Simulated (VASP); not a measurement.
A run of VASP 6.6.1:

INCAR

```
SYSTEM = B15HN16
  PREC = Accurate
  ENCUT = 520
  EDIFF = 1E-6
  ISMEAR = 0
  SIGMA = 0.01
  LREAL = Auto
  LASPH = .True.
  NELM = 120
  ALGO = Normal
  ISIF = 2
  LWAVE = .False.
  LCHARG = .False.
  GGA = PE
  NELECT = 128.0
  NBANDS = 85
  GGA_COMPAT = .False.
```

Contents of KPOINTS:

```
Automatic mesh
0
Gamma
  1 1 1
  0.25 0.25 0.25
```

File POSCAR:

```
B15HN16
1.0
   -3.6241103844      3.6241103844     -3.6241103844
    3.6241103844      3.6241103844      3.6241103844
    3.6241103844     -3.6241103844     -3.6241103844
B N H
15 16 1
Direct
   -0.0025294536     -0.0025294536     -0.0031104302
    0.0088485532      0.2512410664      0.7534265404
    0.0088485532      0.5034265404      0.5012410664
   -0.0025294536      0.7468895698      0.2474705464
    0.2512410664      0.0088485532      0.7534265404
    0.2512410664      0.5034265404      0.2588485532
    0.2499662324      0.7502380624      0.0002380624
    0.5034265404      0.0088485532      0.5012410664
    0.5034265404      0.2512410664      0.2588485532
    0.4919124183      0.4919124183     -0.0047897647
    0.4919124183      0.7452102353      0.7419124183
    0.7468895698     -0.0025294536      0.2474705464
    0.7502380624      0.2499662324      0.0002380624
    0.7452102353      0.4919124183      0.7419124183
    0.7502380624      0.7502380624      0.4999662324
   -0.0156387128     -0.0156387128      0.2343612872
   -0.0020766094      0.2498563418      0.0028017382
    0.0059832313      0.5029447237      0.7529447237
   -0.0020766094      0.7528017382      0.4998563418
    0.2498563418     -0.0020766094      0.0028017382
    0.2497975978      0.2497975978      0.7714045843
    0.2497975978      0.5214045843      0.4997975978
    0.2498563418      0.7528017382      0.2479233906
    0.5029447237      0.0059832313      0.7529447237
    0.5214045843      0.2497975978      0.4997975978
    0.5029447237      0.5029447237      0.2559832313
    0.4977501854      0.7489781575     -0.0010218425
    0.7528017382     -0.0020766094      0.4998563418
    0.7528017382      0.2498563418      0.2479233906
    0.7489781575      0.4977501854     -0.0010218425
    0.7489781575      0.7489781575      0.7477501854
    0.1515584010      0.1515584010      0.4015584010
```

Potentials or basis: VASP PAW PBE potentials, release 64 (B, N, H).

The run is started by

```bash
$ cat potpaw_PBE.64/B/POTCAR potpaw_PBE.64/N/POTCAR potpaw_PBE.64/H/POTCAR > POTCAR
$ mpirun -np 1 vasp_std > vasp.out
```

Hardware: 1 thread of Intel(R) Xeon(R) Processor (Emerald Rapids), with other jobs on the host.

Q: How long does it take, and how much memory?

A: Wall time 84 s on 1 thread of Intel(R) Xeon(R) Processor (Emerald Rapids), on a shared host, peak memory 0.31 GiB. Counts: scf iterations 16, k points 1.
